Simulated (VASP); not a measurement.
# CdSe (P1) in VASP: a series of runs

The runs below take CdSe through single point, with PBEsol.

Everything below comes from runs of VASP 6.6.1. Logs are shortened: lines on timing, memory, paths and dates and some standing lists are left out, and cuts for length are marked.

## 1. The cell of the first run

The typed cell holds 16 atoms: a = 8.677 Å, b = 8.677 Å, c = 8.677 Å, α = 60.00°, β = 60.00°, γ = 60.00°.

## 2. Single point, PBEsol

Contents of INCAR:

```
SYSTEM = CdSe
PREC = Accurate
ENCUT = 520
EDIFF = 1E-7
ISMEAR = -1
SIGMA = 0.146
LREAL = Auto
LASPH = .TRUE.
NELM = 60
ALGO = Normal
ISIF = 2
LWAVE = .FALSE.
LCHARG = .TRUE.
GGA = PS
LELF = .TRUE.
LVHAR = .TRUE.
NBANDS = 86
```

Contents of KPOINTS:

```
Automatic mesh
0
G
  2 2 2
  0 0 0
```

Contents of POSCAR:

```
CdSe
1.0
    0.0000000000      6.1355619295      6.1355619295
    6.1355619295      0.0000000000      6.1355619295
    6.1355619295      6.1355619295      0.0000000000
Cd Se
8 8
Direct
   -0.0109842425     -0.0189406449      0.0218191099
   -0.0014117696     -0.0080729362      0.5003192919
    0.0071422146      0.5056890527      0.0014002792
   -0.0128090142      0.5061568175      0.5112816945
    0.5020093572     -0.0009893959     -0.0047714456
    0.5016064601     -0.0120095764      0.5061586104
    0.4909289540      0.5058741213      0.0075880580
    0.5142855758      0.4860001471      0.5003672093
    0.1107988979      0.1525905061      0.1080643481
    0.1347146373      0.1203607768      0.6193535398
    0.1261767070      0.6382751971      0.1264003214
    0.1280551821      0.6268689884      0.6307105273
    0.6271613822      0.1434751226      0.1090924528
    0.6280246283      0.1144346692      0.6341275738
    0.6260018307      0.6302397473      0.1072677625
    0.6322091676      0.6254167987      0.6021181992
```

Potentials or basis: VASP PAW PBE potentials, release 64 (Cd, Se).

Run with:

```bash
cat potpaw_PBE.64/Cd/POTCAR potpaw_PBE.64/Se/POTCAR > POTCAR
mpirun -np 1 vasp_std > vasp.out
```

OUTCAR:

```text
SYSTEM = CdSe
   PREC = Accurate
   ENCUT = 520
   EDIFF = 1E-7
   ISMEAR = -1
   LREAL = Auto
   LASPH = .TRUE.
   NELM = 60
   ISIF = 2
   GGA = PS

 ion  position               nearest neighbor table
   1  0.989  0.981  0.022-  11 2.43  13 2.59   9 2.71  10 2.85
   2  0.999  0.992  0.500-  12 2.59  14 2.63  10 2.72   9 2.79
   3  0.007  0.506  0.001-   9 2.51  12 2.63  11 2.67  15 2.71
   4  0.987  0.506  0.511-  16 2.53  12 2.70  11 2.73  10 2.74
   5  0.502  0.999  0.995-  14 2.56  15 2.61  13 2.72   9 2.78
   6  0.502  0.988  0.506-  16 2.58  10 2.60  14 2.70  13 2.82
[... 8 lines left out ...]
  15  0.626  0.630  0.107-   7 2.55   5 2.61   3 2.71   8 2.79
  16  0.632  0.625  0.602-   4 2.53   8 2.55   6 2.58   7 2.88

  LATTYP: Found a face centered cubic cell.
 ALAT       =    12.2711238590

  Lattice vectors:

 A1 = (   0.0000000000,   6.1355619295,   6.1355619295)
 A2 = (   6.1355619295,   0.0000000000,   6.1355619295)
 A3 = (   6.1355619295,   6.1355619295,   0.0000000000)

Analysis of symmetry for initial positions (statically):
=====================================================================
 Subroutine PRICEL returns:
 Original cell was already a primitive cell.

 Routine SETGRP: Setting up the symmetry group for a
 face centered cubic supercell.

 Subroutine GETGRP returns: Found  1 space group operations
 (whereof  1 operations were pure point group operations)
 out of a pool of 48 trial point group operations.

The static configuration has the point symmetry C_1 .

Analysis of symmetry for dynamics (positions and initial velocities):
=====================================================================
 Subroutine PRICEL returns:
 Original cell was already a primitive cell.

 Routine SETGRP: Setting up the symmetry group for a
 face centered cubic supercell.

 Subroutine GETGRP returns: Found  1 space group operations
 (whereof  1 operations were pure point group operations)
 out of a pool of 48 trial point group operations.

The dynamic configuration has the point symmetry C_1 .

 Subroutine INISYM returns: Found  1 space group operations
 (whereof  1 operations are pure point group operations),
 and found     1 'primitive' translations

----------------------------------------------------------------------------------------

                                     Primitive cell

  volume of cell :     461.9479

[... 104 lines left out ...]
   NFREE  =      0    steps in history (QN), initial steepest desc. (CG)
   ISIF   =      2    stress and relaxation
   ISYM   =      2    0-nonsym 1-usesym 2-fastsym
   POTIM  = 0.5000    time-step for ionic-motion
   TEBEG  =    0.0;   TEEND  =   0.0 temperature during run
   PSTRESS=    0.0 pullay stress
   NELECT =     144.0000    total number of electrons
   NUPDOWN=      -1.0000    fix difference up-down
   EMIN   =  10.00;   EMAX   =-10.00  energy-range for DOS
   EFERMI =   0.00;   METHOD = LEGACY
   ISMEAR =    -1;   SIGMA  =   0.15  broadening in eV -4-tet -1-fermi 0-gaus
   EFERMI_NEDOS =   21; number of points for ismear=-14 and -15
   IALGO  =     38    algorithm
   IMIX   =      4    mixing-type and parameters
     AMIX     =   0.40;   BMIX     =  1.00
     AMIX_MAG =   1.60;   BMIX_MAG =  1.00
  volume/ion in A,a.u.               =      28.87       194.84
  Fermi-wavevector in a.u.,A,eV,Ry     =   1.110021  2.097636 16.764382  1.232147
  Thomas-Fermi vector in A             =   2.246568
   LORBIT       =      0    0 simple, 1 ext, 2 COOP (PROOUT), +10 PAW based schemes
   GGA     = PS    functional components
   LHFCALC =     F    Hartree Fock is set to
   AEXX    =    0.0000 exact exchange contribution
   IVDW    =     0    specifies the selected vdW correction
   LEPSILON=     F    determine dielectric tensor
   LRPA    =     F    only Hartree local field effects (RPA)
 non-spin polarized calculation
  energy-cutoff  :      520.00
  volume of cell :      461.95
 maximum number of plane-waves:     12434
 NGX is ok and might be reduce to    70

 number of electron     144.0000009 magnetization

 Free energy of the ion-electron system (eV)
  ---------------------------------------------------
  ext. energy  EPLUGINS =         0.00000000
  ---------------------------------------------------
  free energy    TOTEN  =       -48.27582473 eV

  energy without entropy =      -48.18711008  energy(sigma->0) =      -48.23146741

 E-fermi :   0.9973     XC(G=0):  -8.9731

 val. band max:        0.6847322491   @ k =   0.0000   0.0000   0.0000
 cond. band min:       1.0543989856   @ k =   0.0000   0.0000   0.0000
 fundamental gap:      0.3696667365
 Fermi energy:         0.9973322704

 k-point     1 :       0.0000    0.0000    0.0000
  band No.  band energies     occupation
      1     -12.0123      2.00000
      2     -11.7934      2.00000
      3     -11.6537      2.00000
      4     -11.4988      2.00000
      5     -11.4666      2.00000
      6     -11.4044      2.00000
[... 685 lines left out ...]
     83       5.5705      0.00000
     84       5.7573      0.00000
 [bands above 84 left out]

------------------------ aborting loop because EDIFF is reached ----------------------------------------

  FORCE on cell =-STRESS in cart. coord.  units (eV):
  Direction    XX          YY          ZZ          XY          YZ          ZX
  --------------------------------------------------------------------------------------
  -------------------------------------------------------------------------------------
  Total       -0.0393008     -0.2823879     -0.3643654     -3.7256668     -0.2767239      2.6137438
  in kB       -0.1363072     -0.9794081     -1.2637311    -12.9217570     -0.9597634      9.0652663
  external PRESSURE =      -0.7931488 kB  Pullay stress =       0.0000000 kB

 VOLUME and BASIS-vectors are now :
 -----------------------------------------------------------------------------
  energy-cutoff  :      520.00
  volume of cell :      461.95
      direct lattice vectors                 reciprocal lattice vectors
     0.000000000  6.135561929  6.135561929    -0.081492128  0.081492128  0.081492128
     6.135561929  0.000000000  6.135561929     0.081492128 -0.081492128  0.081492128
     6.135561929  6.135561929  0.000000000     0.081492128  0.081492128 -0.081492128

 POSITION                                       TOTAL-FORCE (eV/Angst)
 -----------------------------------------------------------------------------------
      6.15322      6.20204     12.08752         0.523665     -0.903830      1.331548
      9.15577      9.19664     12.21293         0.038802     -0.100156      0.685454
      3.11128      0.05241      3.14651         0.468577     -0.413849      0.212422
      6.24256      9.19397      9.16253        -0.525548      0.706256      0.303454
     12.23578      9.18640      9.20960         0.719213      0.067670     -0.271404
      9.16744      6.18321      9.13951         0.071535     -0.395410      0.501269
[... 8 lines left out ...]
      4.52502      4.49902      7.70775         0.516075      0.699693      0.102117
      7.53162      7.57329      7.71624         0.715748      0.364671     -0.406744
 -----------------------------------------------------------------------------------
    total drift:                                0.011443      0.014072      0.002916

  FREE ENERGIE OF THE ION-ELECTRON SYSTEM (eV)
  ---------------------------------------------------
  free  energy   TOTEN  =       -48.2758247287 eV

  energy  without entropy=      -48.1871100825  energy(sigma->0) =      -48.23146741
```

Wall time 18 min (1 thread of Intel Xeon Platinum 8488C (Sapphire Rapids), shared host); peak memory 0.76 GiB.

Results:

```yaml
Free_energy: -48.2758 eV
Pressure: -0.1 GPa
Largest_force: 1.692 eV/Å
Band_gap_on_the_k_mesh: 0.37 eV
```

Forces in eV/Å, atoms in the order of the input:
```
Cd   0.524 -0.904  1.332
Cd   0.039 -0.100  0.685
Cd   0.469 -0.414  0.212
Cd  -0.526  0.706  0.303
Cd   0.719  0.068 -0.271
Cd   0.072 -0.395  0.501
Cd  -0.479 -0.373  0.318
Cd  -0.298 -0.687 -0.206
Se  -0.578  1.060 -0.688
Se   0.423 -0.227 -0.265
Se  -0.610  0.618 -1.013
Se  -0.570 -0.033  0.027
Se  -0.030  0.176 -0.852
Se  -0.386 -0.558  0.221
Se   0.516  0.700  0.102
Se   0.716  0.365 -0.407
```

Stress tensor (GPa, compression positive):
```
-0.01 -1.29  0.91
-1.29 -0.10 -0.10
 0.91 -0.10 -0.13
```

Caveat: the k points lie up to 0.44 Å⁻¹ apart; the structure was generated, so it needn't be the stable form of CdSe; semilocal functionals underestimate gaps, and a narrow one can read as zero; the PAW data sets were made with another functional, which shifts forces and pressure a little.

## 3. Single point, PBEsol

Contents of INCAR:

```
  PREC = Accurate
  ENCUT = 520
  EDIFF = 1E-6
  ISMEAR = -1
  SIGMA = 0.146
  LREAL = Auto
  LASPH = True
  NELM = 60
  ALGO = Normal
  ISIF = 2
  LWAVE = False
  LCHARG = False
  GGA = PS
  NBANDS = 86
```

Contents of KPOINTS:

```
regular mesh
0
Gamma
  2 2 2
```

Contents of POSCAR:

```
CdSe
1.0
    0.0000000000      6.1355619295      6.1355619295
    6.1355619295      0.0000000000      6.1355619295
    6.1355619295      6.1355619295      0.0000000000
Cd Se
8 8
Direct
   -0.0165218771     -0.0261164343      0.0312628252
   -0.0016430443     -0.0114118317      0.4998441928
    0.0101503335      0.5094319047      0.0019681979
   -0.0179243566      0.5084460129      0.5168232407
    0.5022302008     -0.0011567808     -0.0062694339
    0.5024355610     -0.0171882382      0.5085240009
    0.4867718775      0.5089965737      0.0103715032
    0.5209251470      0.4791697213      0.4998846944
    0.1048565734      0.1635916989      0.1010319849
    0.1384578152      0.1184976223      0.6170962894
    0.1269909764      0.6422878695      0.1283100080
    0.1302672044      0.6272024542      0.6327794495
    0.6274412261      0.1514206051      0.1023843467
    0.6295947371      0.1096350274      0.6372691768
    0.6268279979      0.6327519866      0.0997709757
    0.6348887102      0.6255440079      0.5925193229
```

Potentials or basis: VASP PAW PBE potentials, release 64 (Cd, Se).

Run with:

```bash
cat potpaw_PBE.64/Cd/POTCAR potpaw_PBE.64/Se/POTCAR > POTCAR
mpirun -np 1 vasp_std > vasp.out
```

It took 16 min on 1 thread of Intel Xeon Platinum 8488C (Sapphire Rapids), shared host; peak memory 0.75 GiB.

It converged, with:

| Quantity | Value |
| --- | --- |
| Free energy | -47.6045 eV |
| Pressure | 0.5 GPa |
| Largest force | 2.533 eV/Å |
| Band gap on the k mesh | 0.36 eV |

Forces in eV/Å, atoms in the order of the input:
```
Cd   0.983 -1.413  1.858
Cd   0.080 -0.130  0.929
Cd   0.667 -0.560  0.320
Cd  -0.716  1.041  0.448
Cd   1.005  0.106 -0.368
Cd   0.174 -0.523  0.656
Cd  -0.627 -0.441  0.380
Cd  -0.410 -0.923 -0.333
Se  -0.862  1.413 -1.014
Se   0.536 -0.353 -0.341
Se  -0.967  1.002 -1.486
Se  -0.770 -0.047  0.019
Se  -0.135  0.249 -1.114
Se  -0.555 -0.775  0.325
Se   0.680  0.957  0.207
Se   0.917  0.398 -0.486
```

Stress tensor (GPa, compression positive):
```
 0.60 -1.80  1.24
-1.80  0.44 -0.21
 1.24 -0.21  0.36
```

Levels at points of the mesh, in eV from the valence-band top:
| k point | band 70 | band 71 | band 72 | band 73 | band 74 | band 75 |
| --- | --- | --- | --- | --- | --- | --- |
| (0.00, 0.00, 0.00) | -0.13 | -0.02 | 0.00 | 0.36 | 1.98 | 2.17 |
| (0.50, 0.00, 0.00) | -0.46 | -0.38 | -0.20 | 1.99 | 2.12 | 3.21 |
| (0.00, 0.50, 0.00) | -0.47 | -0.38 | -0.20 | 2.01 | 2.27 | 3.23 |
| (0.00, 0.00, 0.50) | -0.44 | -0.33 | -0.27 | 1.87 | 1.99 | 3.16 |
| (0.50, 0.50, 0.50) | -0.48 | -0.32 | -0.21 | 2.04 | 2.06 | 3.10 |
| (0.50, 0.50, 0.00) | -0.78 | -0.68 | -0.45 | 2.87 | 3.04 | 3.25 |
| (0.00, 0.50, 0.50) | -0.72 | -0.70 | -0.61 | 2.95 | 3.01 | 3.33 |
| (0.50, 0.00, 0.50) | -0.73 | -0.64 | -0.54 | 2.93 | 3.08 | 3.33 |

Caveat: the k points lie up to 0.44 Å⁻¹ apart; the structure was generated, so it needn't be the stable form of CdSe; semilocal functionals underestimate gaps, and a narrow one can read as zero; the PAW data sets were made with another functional, which shifts forces and pressure a little.
